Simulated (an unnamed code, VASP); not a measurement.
# One calculation of F, two programs

```
F
1.0
     2.75000   -1.64000    0.00000
     2.75000    1.64000    0.00000
    -1.53472    0.00000    7.11639
F
4
Direct
  0.96800 0.60200 0.09970
  0.39800 0.03200 0.40030
  0.03200 0.39800 0.90030
  0.60200 0.96800 0.59970
```

Alike in both runs: task single point; functional r2SCAN; k mesh 1 × 1 × 1; occupations gaussian, width 0.02 eV; no spin polarisation.

|  | VASP | unnamed code |
| --- | --- | --- |
| version | VASP 6.6.1 | unnamed code |
| potentials or method | VASP PAW PBE potentials, release 64 (F) | scalar-relativistic, plane waves, PAW |
| plane-wave cutoff (eV) | 520 | 500 |
| valence electrons in the cell | 28 | 28 |

VASP gave:

* gap on the k mesh at the Fermi level (eV): 2.74
* least direct gap on the mesh (eV): 2.74
* pressure (GPa): 12.2
* traceless stress, the component that is largest in VASP (GPa): -33.57
* rms of the force components (eV/Å): 1.786

Estimate the unnamed code's values.

gap on the k mesh at the Fermi level (eV): 2.81; least direct gap on the mesh (eV): 2.81; pressure (GPa): 11.9; traceless stress, the component that is largest in VASP (GPa): -34.98; rms of the force components (eV/Å): 1.971.

VASP's potentials were made for PBE, not for r2SCAN. Atom by atom the forces differ by 0.189 eV/Å (rms over components). With one functional, cell and mesh, what is left measures potentials, basis and numerics.

The k mesh is coarse, so the values compare programs but aren't converged.
